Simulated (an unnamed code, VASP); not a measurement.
# Sc2ICl: VASP beside the unnamed code

```
Sc I Cl
1.0
     4.03726    0.00000    0.00000
     0.00000    4.03726    0.00000
     0.00000    0.00000    5.69203
Sc I Cl
2 1 1
Cartesian
  0.0000 0.0000 0.0000
  2.0186 2.0186 2.8460
  2.0186 2.0186 0.0000
  0.0000 0.0000 2.8460
```

Alike in both runs: functional PBE; k mesh 12 × 12 × 8; occupations gaussian, width 0.1 eV; no spin polarisation.

The unnamed code relaxed the structure, and its values are those at the end. VASP's run is a single point on that final structure, the one shown.

```csv
,VASP,unnamed code
version,VASP 6.6.1,unnamed code
potentials or method,"VASP PAW PBE potentials, release 64 (Sc_sv, I, Cl)","scalar-relativistic, plane waves, PAW"
plane-wave cutoff (eV),520,420
valence electrons in the cell,36,46
```

```tsv
	VASP	unnamed code	unnamed code less VASP
gap on the k mesh at the Fermi level (eV)	none	none	-
pressure (GPa)	0.1	0.0	-0.11
```

A gap of «none» marks a metal or a gap that the smearing closes. VASP's potentials hold 36 valence electrons a cell and the unnamed code's 46, so a difference there can come from the potentials and not from the codes.

Spin-orbit coupling is off throughout.

How long it took:

|  | VASP | unnamed code |
| --- | --- | --- |
| wall time | not given | 128 s |
| run on | 1 core | 1 thread |
| processor | Intel Xeon 8481C | Arm Neoverse V2 |
| launch command | `mpirun -np 1 vasp_std > vasp.out` | `dft run input.yaml --threads 1 --pin off --max-ram 2048MiB --backend cpu --events-out ev --progress --plain --runs-dir out` |

Each run was timed once on a host shared with other jobs, which can slow it. The unnamed code's time covers its whole relaxation, of 5 steps. The unnamed code was a development build. These times show the scale of the cost.
